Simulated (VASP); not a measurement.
A run of VASP 6.6.1:

The input POSCAR:

```
SiO2
1.0
    4.1854060871      0.0000000000      0.0000000000
    0.0000000000      4.1854060871      0.0000000000
    0.0000000000      0.0000000000      2.6687449852
Si O
2 4
Direct
    0.5000000000      0.5000000000      0.4531615045
    0.0000000000      0.0000000000     -0.0468384955
    0.6938852015      0.6938852015      0.0000000000
    0.1938852015      0.8061147985      0.5000000000
    0.3061147985      0.3061147985      0.0000000000
    0.8061147985      0.1938852015      0.5000000000
```

Contents of INCAR.step1:

```
SYSTEM = SiO2
ALGO     = Normal         ! electronic algorithm
EDIFF    = 1E-4           ! SCF threshold, eV
ENCUT    = 520            ! plane-wave cutoff, eV
GGA      = PE             ! functional
ISMEAR   = 0              ! smearing method
LASPH    = .True.         ! aspherical terms in the spheres
LCHARG   = .False.        ! write CHGCAR
LREAL    = .False.        ! projectors in reciprocal space
LWAVE    = .True.         ! write WAVECAR
NBANDS   = 25             ! bands
NELM     = 100            ! most SCF steps
PREC     = Accurate       ! precision mode
SIGMA    = 0.05           ! smearing width, eV
```

Contents of INCAR.step2:

```
SYSTEM = SiO2
ALGO     = Normal         ! electronic algorithm
EDIFF    = 1E-7           ! SCF threshold, eV
ENCUT    = 520            ! plane-wave cutoff, eV
ISIF     = 2              ! what is computed and relaxed
ISMEAR   = 0              ! smearing method
ISTART   = 1            
LASPH    = .True.         ! aspherical terms in the spheres
LCHARG   = .True.         ! write CHGCAR
LELF     = .True.         ! ELF
LMIXTAU  = .True.       
LREAL    = .False.        ! projectors in reciprocal space
LVHAR    = .True.       
LWAVE    = .False.        ! write WAVECAR
METAGGA  = R2SCAN         ! meta-GGA
NBANDS   = 25             ! bands
NELM     = 100            ! most SCF steps
PREC     = Accurate       ! precision mode
SIGMA    = 0.05           ! smearing width, eV
```

File KPOINTS:

```
k-points
0
Gamma
  6 6 8
  0 0 0
```

Potentials or basis: VASP PAW PBE potentials, release 64 (Si, O).

Launch:

```sh
$ cat potpaw_PBE.64/Si/POTCAR potpaw_PBE.64/O/POTCAR > POTCAR
$ cp INCAR.step1 INCAR
$ mpirun -np 1 vasp_std > vasp.out
$ cp INCAR.step2 INCAR
$ mpirun -np 1 vasp_std > vasp.out
```

Hardware: 1 thread of AMD EPYC 9R45 96-Core Processor (Zen 5), on a shared host.

Problem. How long does it take, and how much memory?

Solution. Run time: 100 s on 1 thread of AMD EPYC 9R45 96-Core Processor (Zen 5), with other jobs on the host, peak memory 0.15 GiB. Counts: k points 50.
